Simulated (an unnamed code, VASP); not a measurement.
**One calculation of TiCo, two programs**

```
Ti Co
1.0
     2.98611    0.00000    0.00000
     0.00000    3.14288    0.00000
     0.00000    0.00000    2.98611
Ti Co
1 1
Cartesian
  0.0000 0.0000 0.0000
  1.4931 1.5714 1.4931
```

Change from the starting cell: strain +0.0525 x Voigt [0, 1, 0, 0, 0, 0], atoms carried along.

Alike in both runs: task single point; functional PBEsol; k mesh 16 × 16 × 16; occupations gaussian, width 0.15 eV; collinear spin.

|  | VASP | unnamed code |
| --- | --- | --- |
| version | VASP 6.6.1 | unnamed code |
| potentials or method | VASP PAW PBE potentials, release 64 (Ti_sv, Co) | scalar-relativistic, plane waves, PAW |
| plane-wave cutoff (eV) | 520 | 420 |
| valence electrons in the cell | 21 | 29 |

```tsv
	VASP	unnamed code	unnamed code less VASP
gap on the k mesh at the Fermi level (eV)	none	none	-
pressure (GPa)	-16.4	-14.8	+1.62
traceless stress, the component that is largest in VASP (GPa)	-1.63	-3.34	-1.712
net moment per atom (μB)	0.00	0.39	+0.389
size of the moment on the site where the two differ most (μB)	0.00	0.91	+0.910
```

The net moments are unlike, so the other rows may belong to different states. VASP's potentials were made for PBE, not for PBEsol. Site moments also hang on the region over which each program counts them. A gap of «none» marks a metal or a gap that the smearing closes. VASP's potentials hold 21 valence electrons a cell and the unnamed code's 29, so a difference there can come from the potentials and not from the codes.

Cost of the runs:

|  | VASP | unnamed code |
| --- | --- | --- |
| wall time | not given | 33 s |
| run on | 1 core | 1 thread |
| processor | Intel Xeon Platinum 8488C (Sapphire Rapids) | AMD EPYC 7R43 (Zen 3) |
| launch command | `mpirun -np 1 vasp_std > vasp.out` | `dft run input.yaml --threads 1 --pin off --max-ram 2560MiB --backend cpu --events-out ev --progress --plain --runs-dir out` |

Each time is that of a single run on a shared host, so it is rough. A run may also have computed things that aren't shown. The unnamed code was a development build. These times show the scale of the cost.
